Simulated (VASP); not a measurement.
Here is a VASP 6.6.1 calculation.

Contents of INCAR:

```
PREC = Accurate
ENCUT = 600
EDIFF = 1E-6
ISMEAR = 0
SIGMA = 0.1
LREAL = F
LASPH = T
NELM = 120
ALGO = Normal
ISIF = 2
LWAVE = F
LCHARG = F
NBANDS = 14
GGA_COMPAT = F
```

KPOINTS

```
regular mesh
0
Gamma
  14 14 14
```

POSCAR

```
AlNi
1.0
    2.8323626019      0.0000000000      0.0000000000
    0.0000000000      2.8323626019      0.0000000000
    0.0000000000      0.0000000000      2.8323626019
Ni Al
1 1
Direct
    0.0000000000      0.0000000000      0.0000000000
    0.5000000000      0.5000000000      0.5000000000
```

Potentials or basis: VASP PAW LDA potentials, release 64 (Ni, Al).

Run with:

```sh
$ cat potpaw_LDA.64/Ni/POTCAR potpaw_LDA.64/Al/POTCAR > POTCAR
$ mpirun -np 1 vasp_std > vasp.out
```

(1) Estimate the band gap on the k mesh.

(2) What does it give for the pressure?

Results:

(1) zero (an odd number of electrons rules out a gap without spin polarisation).

(2) 0.4 GPa.

Cost: the LDA single point behind this (2 atoms in its input) took 23 s (wall time) on one MPI rank of Intel Xeon (Emerald Rapids). The host was shared with other jobs.
